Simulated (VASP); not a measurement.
Input of a VASP 6.6.1 run:

File INCAR:

```
PREC = Accurate ; ENCUT = 520
EDIFF = 1E-7 ; ISMEAR = -1
SIGMA = 0.03 ; LREAL = False
LASPH = True ; NELM = 100
ALGO = Normal ; ISIF = 2
LWAVE = False ; LCHARG = False
GGA = PE ; NBANDS = 10
```

KPOINTS

```
Automatic mesh
0
Gamma
  15 15 8
```

File POSCAR:

```
Li
1.0
    3.0901223134      0.0000000000      0.0000000000
   -1.5450611567      2.6761244242      0.0000000000
    0.0000000000      0.0000000000      5.0588177620
Li
2
Direct
    0.3333333333      0.6666666667      0.2500000000
    0.6666666667      0.3333333333      0.7500000000
```

Potentials or basis: VASP PAW PBE potentials, release 64 (Li_sv).

Command:

```sh
$ cat potpaw_PBE.64/Li_sv/POTCAR > POTCAR
$ mpirun -np 1 vasp_std > vasp.out
```

Task: What does it give for the band gap on the k mesh?

Result: Zero (bands 3 and 4 overlap by 4.55 eV).

A run of the PBE single point behind this (2 atoms in its input) needed 16 s of wall time on one MPI rank of Intel Xeon 6975P-C (Granite Rapids). The host was shared, so the time is rough.
